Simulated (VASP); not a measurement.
# Na: single point with PBE

Na:

```
CELL_PARAMETERS angstrom
3.86118 0.00000 0.00000
-1.93059 3.34388 0.00000
0.00000 0.00000 6.15400
ATOMIC_POSITIONS crystal
Na 0.33333 0.66667 0.25000
Na 0.66667 0.33333 0.75000
```

This cell differs from its parent crystal: strain +0.025 along x and y, +0.000 along z.

```json
{
  "Program": "VASP 6.6.1",
  "Task": "single point",
  "Functional": "PBE",
  "Potentials or basis": "VASP PAW PBE potentials, release 64 (Na_pv)",
  "Cutoff": "520 eV",
  "k mesh": "15 × 15 × 8",
  "Occupations": "gaussian, width 0.15 eV",
  "Spin": "no spin polarisation",
  "Dipole correction": "no",
  "Further INCAR settings": "ALGO = Fast; EDIFF = 1e-06; NBANDS = 14"
}
```

- Pressure: -0.5 GPa
- Band gap on the k mesh: zero (bands 7 and 8 overlap by 4.08 eV)

Stress tensor (GPa, compression positive):
```
-0.51  0.00  0.00
 0.00 -0.51  0.00
 0.00  0.00 -0.36
```

Levels at points of the mesh, in eV from the Fermi level:
```csv
k point,band 4,band 5,band 6,band 7,band 8,band 9,band 10,band 11
"(0.00, 0.00, 0.00)",-24.96,-24.96,-24.96,-3.14,0.65,1.02,9.40,9.40
"(0.00, 0.00, 0.50)",-24.96,-24.96,-24.96,-2.13,-2.13,5.55,5.55,10.00
```

Wall time 2 min on 1 thread of Oxide Virtual Turin-like Processor, on a shared host, peak memory 0.23 GiB.

Caveat: the cell differs from its parent crystal (strain +0.025 along x and y, +0.000 along z).
